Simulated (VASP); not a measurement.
# Al12HO in VASP: single point with PBE

Aim: the single point of Al12HO with PBE.

Program: VASP 6.6.1. These are calculated values, not measurements. Logs are shortened: lines on timing, memory, paths and dates and some standing lists are left out, and cuts for length are marked.

### 1 The cell of the first run

The cell holds a slab with vacuum, 14 atoms: a = 5.714 Å, b = 5.714 Å, c = 22.175 Å, α = 90.00°, β = 90.00°, γ = 90.00°.

### 2 Single point, PBE, collinear spin, ferromagnetic start

The input, INCAR:

```
PREC     = Accurate       # precision mode
ENCUT    = 520            # plane-wave cutoff, eV
EDIFF    = 1E-6           # SCF threshold, eV
ISMEAR   = 0              # smearing method
SIGMA    = 0.1            # smearing width, eV
LREAL    = F              # projectors in reciprocal space
LASPH    = T              # aspherical terms in the spheres
NELM     = 200            # most SCF steps
ALGO     = Normal         # electronic algorithm
ISIF     = 2              # what is computed and relaxed
LWAVE    = F              # write WAVECAR
LCHARG   = T              # write CHGCAR
ISPIN    = 2              # spin polarisation
MAGMOM   = 0 0 0 0 0 0 0 0 0 0 0 0 1 0 # initial moments
LORBIT   = 11             # projections on sites
LDIPOL   = T            
IDIPOL   = 3            
DIPOL    = 0.5 0.5 0.289
GGA      = PE             # functional
LELF     = T              # ELF
LVHAR    = T            
LVACPOTAV= T            
NBANDS   = 38             # bands
GGA_COMPAT= F            
NELMDL   = -8
```

The input, KPOINTS:

```
Automatic mesh
0
Gamma
  5 5 1
```

The input, POSCAR:

```
Al12HO
1.0
    5.7135165837      0.0000000000      0.0000000000
    0.0000000000      5.7135165837      0.0000000000
    0.0000000000      0.0000000000     22.1746954375
Al O H
12 1 1
Direct
    0.2500000000      0.2500000000      0.1803857921
    0.2500000000      0.7500000000      0.1803857921
    0.7500000000      0.2500000000      0.1803857921
    0.7500000000      0.7500000000      0.1803857921
    0.0000000000      0.0000000000      0.2744050924
    0.0000000000      0.5000000000      0.2744050924
    0.5000000000      0.0000000000      0.2744050924
    0.5000000000      0.5000000000      0.2744050924
    0.2500000000      0.2500000000      0.3686497278
    0.2500000000      0.7500000000      0.3686497278
    0.7500000000      0.2500000000      0.3686497278
    0.7500000000      0.7500000000      0.3686497278
    0.0000000000      0.0000000000      0.3618852606
   -0.0320315342      0.1195433131      0.3937732648
```

Potentials or basis: VASP PAW PBE potentials, release 64 (Al, O, H).

Started as:

```sh
$ cat potpaw_PBE.64/Al/POTCAR potpaw_PBE.64/O/POTCAR potpaw_PBE.64/H/POTCAR > POTCAR
$ mpirun -np 1 vasp_std > vasp.out
```

OUTCAR:

```text
PREC = Accurate
   ENCUT = 520
   EDIFF = 1E-6
   ISMEAR = 0
   LREAL = F
   LASPH = T
   NELM = 200
   ISIF = 2
   ISPIN = 2
   LORBIT = 11
   GGA = PE
   NELMDL = -8

 ion  position               nearest neighbor table
   1  0.250  0.250  0.180-   2 2.86   3 2.86   2 2.86   3 2.86   7 2.90   8 2.90   5 2.90   6 2.90

   2  0.250  0.750  0.180-   1 2.86   4 2.86   1 2.86   4 2.86   7 2.90   8 2.90   5 2.90   6 2.90

   3  0.750  0.250  0.180-   1 2.86   4 2.86   4 2.86   1 2.86   7 2.90   8 2.90   5 2.90   6 2.90

   4  0.750  0.750  0.180-   2 2.86   3 2.86   3 2.86   2 2.86   7 2.90   8 2.90   5 2.90   6 2.90

   5  0.000  0.000  0.274-  13 1.94   7 2.86   6 2.86   6 2.86   7 2.86   2 2.90   3 2.90   4 2.90
                             1 2.90  12 2.91   9 2.91  10 2.91  11 2.91
   6  0.000  0.500  0.274-   5 2.86   8 2.86   5 2.86   8 2.86   1 2.90   2 2.90   3 2.90   4 2.90
                            11 2.91  12 2.91   9 2.91  10 2.91
   7  0.500  0.000  0.274-   5 2.86   8 2.86   8 2.86   5 2.86   1 2.90   2 2.90   3 2.90   4 2.90
                            11 2.91  12 2.91   9 2.91  10 2.91
   8  0.500  0.500  0.274-   6 2.86   7 2.86   7 2.86   6 2.86   1 2.90   2 2.90   3 2.90   4 2.90
                            11 2.91  12 2.91   9 2.91  10 2.91
   9  0.250  0.250  0.369-  14 1.86  13 2.03  10 2.86  11 2.86  10 2.86  11 2.86   7 2.91   8 2.91
                             5 2.91   6 2.91
  10  0.250  0.750  0.369-  13 2.03  12 2.86   9 2.86   9 2.86  12 2.86   6 2.91   7 2.91   8 2.91
                             5 2.91
  11  0.750  0.250  0.369-  14 1.55  13 2.03   9 2.86  12 2.86  12 2.86   9 2.86   7 2.91   8 2.91
                             5 2.91   6 2.91
  12  0.750  0.750  0.369-  13 2.03  11 2.86  10 2.86  11 2.86  10 2.86   6 2.91   7 2.91   8 2.91
                             5 2.91
  13  0.000  0.000  0.362-  14 1.00   5 1.94  10 2.03  11 2.03  12 2.03   9 2.03
  14  0.968  0.120  0.394-  13 1.00  11 1.55   9 1.86

  LATTYP: Found a simple tetragonal cell.
 ALAT       =     5.7135165837
 C/A-ratio  =     3.8810940885

  Lattice vectors:

 A1 = (   5.7135165837,   0.0000000000,   0.0000000000)
 A2 = (   0.0000000000,   5.7135165837,   0.0000000000)
 A3 = (   0.0000000000,   0.0000000000,  22.1746954375)

Analysis of symmetry for initial positions (statically):
=====================================================================
 Subroutine PRICEL returns:
 Original cell was already a primitive cell.

 Routine SETGRP: Setting up the symmetry group for a
 simple tetragonal supercell.

[... 678 lines left out ...]
 k-point     1 :       0.0000    0.0000    0.0000
  band No.  band energies     occupation
      1     -25.3564      1.00000
      2     -13.5271      1.00000
      3     -10.8700      1.00000
      4     -10.6876      1.00000
      5      -9.9207      1.00000
      6      -8.5039      1.00000
[... 457 lines left out ...]
     32       2.3142      0.00000
     33       2.5237      0.00000
 [bands above 33 left out]

------------------------ aborting loop because EDIFF is reached ----------------------------------------

  FORCE on cell =-STRESS in cart. coord.  units (eV):
  Direction    XX          YY          ZZ          XY          YZ          ZX
  --------------------------------------------------------------------------------------
  -------------------------------------------------------------------------------------
  Total        4.7320052      5.7900261      4.7604047     -1.8578505      1.3542204      0.3558658
  in kB       10.4734834     12.8152315     10.5363408     -4.1120341      2.9973351      0.7876480
  external PRESSURE =      11.2750186 kB  Pullay stress =       0.0000000 kB

 VOLUME and BASIS-vectors are now :
 -----------------------------------------------------------------------------
  energy-cutoff  :      520.00
  volume of cell :      723.88
      direct lattice vectors                 reciprocal lattice vectors
     5.713516584  0.000000000  0.000000000     0.175023558  0.000000000  0.000000000
     0.000000000  5.713516584  0.000000000     0.000000000  0.175023558  0.000000000
     0.000000000  0.000000000 22.174695437     0.000000000  0.000000000  0.045096448

 POSITION                                       TOTAL-FORCE (eV/Angst)
 -----------------------------------------------------------------------------------
      1.42838      1.42838      4.00000         0.053263      0.034856      0.104379
      1.42838      4.28514      4.00000         0.044977     -0.065382      0.021371
      4.28514      1.42838      4.00000        -0.051414      0.032650      0.092471
      4.28514      4.28514      4.00000        -0.050946     -0.060796      0.082384
      0.00000      0.00000      6.08485        -0.002264      0.050295     -1.681222
      0.00000      2.85676      6.08485         0.006129      0.090256      0.126232
      2.85676      0.00000      6.08485         0.003579     -0.056443      0.136345
      2.85676      2.85676      6.08485         0.026293      0.009616     -0.208497
      1.42838      1.42838      8.17470         2.185244      1.988673     -0.143617
      1.42838      4.28514      8.17470         1.317328     -1.258919     -0.027752
      4.28514      1.42838      8.17470        -4.137174      3.315118     -0.978407
      4.28514      4.28514      8.17470        -1.355810     -1.349761     -0.095468
      0.00000      0.00000      8.02470         0.966353     -4.001315     -1.753971
      5.53050      0.68301      8.73180         0.994443      1.271154      4.325753
 -----------------------------------------------------------------------------------
    total drift:                                0.000168      0.000011      0.000029

  FREE ENERGIE OF THE ION-ELECTRON SYSTEM (eV)
  ---------------------------------------------------
  free  energy   TOTEN  =       -47.9869833451 eV

  energy  without entropy=      -47.9429639844  energy(sigma->0) =      -47.96497366

 vacuum level on the upper side and lower side of the slab         3.627         3.586

 total charge

# of ion       s       p       d       tot
------------------------------------------
    1        0.475   0.282   0.000   0.757
    2        0.473   0.286   0.000   0.759
    3        0.475   0.283   0.000   0.759
    4        0.474   0.284   0.000   0.758
    5        0.411   0.338   0.000   0.749
    6        0.420   0.346   0.000   0.765
    7        0.417   0.349   0.000   0.766
    8        0.439   0.325   0.000   0.764
    9        0.476   0.292   0.000   0.768
   10        0.477   0.281   0.000   0.758
   11        0.485   0.322   0.000   0.808
   12        0.481   0.279   0.000   0.760
   13        1.627   3.621   0.000   5.248
   14        0.623   0.156   0.000   0.778
--------------------------------------------------
tot          7.753   7.446   0.000  15.199

 magnetization (x)

# of ion       s       p       d       tot
------------------------------------------
    1        0.000   0.000   0.000   0.000
    2        0.000   0.000   0.000   0.000
    3        0.000   0.000   0.000   0.000
    4        0.000   0.000   0.000   0.000
    5        0.000   0.000   0.000   0.000
    6        0.000   0.000   0.000   0.000
    7        0.000   0.000   0.000   0.000
    8       -0.000   0.000   0.000  -0.000
    9        0.000   0.000   0.000   0.000
   10        0.000   0.000   0.000   0.000
   11       -0.000   0.000   0.000   0.000
   12        0.000   0.000   0.000   0.000
   13        0.000  -0.000   0.000  -0.000
   14        0.000  -0.000   0.000  -0.000
--------------------------------------------------
tot          0.000   0.000   0.000   0.000
```

OSZICAR:

```text
N       E                     dE             d eps       ncg     rms          rms(c)
DAV:   1     0.206825928170E+03    0.20683E+03   -0.12964E+04  1984   0.793E+02
DAV:   2    -0.166215318349E+02   -0.22345E+03   -0.21293E+03  2796   0.155E+02
DAV:   3    -0.495215938138E+02   -0.32900E+02   -0.31822E+02  2796   0.554E+01
DAV:   4    -0.507924478547E+02   -0.12709E+01   -0.12655E+01  2634   0.126E+01
[... 26 lines left out ...]
DAV:  31    -0.479869594900E+02   -0.42868E-04   -0.19285E-06  2022   0.258E-03    0.764E-04
DAV:  32    -0.479869774498E+02   -0.17960E-04   -0.93391E-07  1972   0.213E-03    0.534E-04
DAV:  33    -0.479869815434E+02   -0.40936E-05   -0.18500E-07  1804   0.112E-03    0.344E-04
DAV:  34    -0.479869827389E+02   -0.11955E-05   -0.69019E-08  1758   0.772E-04    0.969E-05
DAV:  35    -0.479869833451E+02   -0.60621E-06   -0.25208E-08  1696   0.497E-04
   1 F= -.47986983E+02 E0= -.47964974E+02  d E =-.440194E-01  mag=    -0.0000
```

Run time: 21 min. Hardware: 1 thread of Intel Xeon 6975P-C (Granite Rapids), shared host; peak memory 1.2 GiB.

Results:

- Free energy: -47.9870 eV
- Largest force: 5.391 eV/Å
- Net moment: 0.00 μB per cell
- Valence electrons inside the program's atomic spheres: Al 0.76, 0.75, 0.77, 0.81 (each value once); O 5.25; H 0.78

Forces in eV/Å, atoms in the order of the input:
```
Al   0.053  0.035  0.104
Al   0.045 -0.065  0.021
Al  -0.051  0.033  0.092
Al  -0.051 -0.061  0.082
Al  -0.002  0.050 -1.681
Al   0.006  0.090  0.126
Al   0.004 -0.056  0.136
Al   0.026  0.010 -0.208
Al   2.185  1.989 -0.144
Al   1.317 -1.259 -0.028
Al  -4.137  3.315 -0.978
Al  -1.356 -1.350 -0.095
O    0.966 -4.001 -1.754
H    0.994  1.271  4.326
```
